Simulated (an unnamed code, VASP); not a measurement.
CaYTa3Si3O16: VASP beside the unnamed code

```
CELL_PARAMETERS angstrom
-4.79545 4.70734 0.18320
-4.95140 0.02726 5.54811
0.28327 5.17382 5.85863
ATOMIC_POSITIONS crystal
O 0.93780 0.78154 0.30818
O 0.44155 0.76688 0.34183
O 0.80171 0.43026 0.45847
O 0.85123 0.96721 0.93154
O 0.34724 0.49744 0.31851
O 0.28363 0.91431 0.97929
O 0.88731 0.26598 0.97457
O 0.43449 0.30654 0.84380
O 0.72703 0.66219 0.99956
O 0.13361 0.53311 0.10597
O 0.54135 0.11272 0.22324
O 0.47115 0.79200 0.64553
O 0.15367 0.14182 0.18626
O 0.12967 0.59215 0.66697
O 0.61284 0.12986 0.53778
O 0.17616 0.20965 0.52429
Si 0.98443 0.97815 0.05950
Si 0.46652 0.04818 0.47950
Si 0.06553 0.49506 0.35825
Ca 0.00732 0.98546 0.55067
Y 0.50680 0.53957 0.96242
Ta 0.50432 0.96786 0.06643
Ta 0.04492 0.43517 0.96955
Ta 0.48024 0.45197 0.52220
```

Alike in both runs: functional PBE; k mesh 3 × 3 × 3; occupations gaussian, width 0.1 eV; no spin polarisation.

The unnamed code relaxed the structure, and its values are those at the end. VASP's run is a single point on that final structure, the one shown.

```csv
,VASP,unnamed code
version,VASP 6.6.1,unnamed code
potentials or method,"VASP PAW PBE potentials, release 64 (O, Si, Ca_sv, Y_sv, Ta_pv)","scalar-relativistic, plane waves, PAW"
plane-wave cutoff (eV),520,420
valence electrons in the cell,162,168
```

The unnamed code gave:

| Item | Value |
| --- | --- |
| gap on the k mesh at the Fermi level (eV) | 3.12 |
| least direct gap on the mesh (eV) | 3.12 |
| pressure (GPa) | 0.0 |
| rms of the force components (eV/Å) | 0.006 |

Problem. What did VASP give for the same quantities?

Solution. gap on the k mesh at the Fermi level (eV): 3.09; least direct gap on the mesh (eV): 3.09; pressure (GPa): 0.5; rms of the force components (eV/Å): 0.037.

VASP's potentials hold 162 valence electrons a cell and the unnamed code's 168, so a difference there can come from the potentials and not from the codes.

Neither program's run includes spin-orbit coupling.

How long it took:

- unnamed code: 40 s of wall time on 4 threads of an Arm Neoverse V1, started by `dft run input.yaml --threads 4 --pin off --max-ram 9216MiB --backend cpu --events-out ev --progress --plain --runs-dir out`.

Each time is that of a single run on a shared host, so it is rough. The unnamed code's time covers its whole relaxation, of 2 steps. The unnamed code was a development build. These times show the scale of the cost.
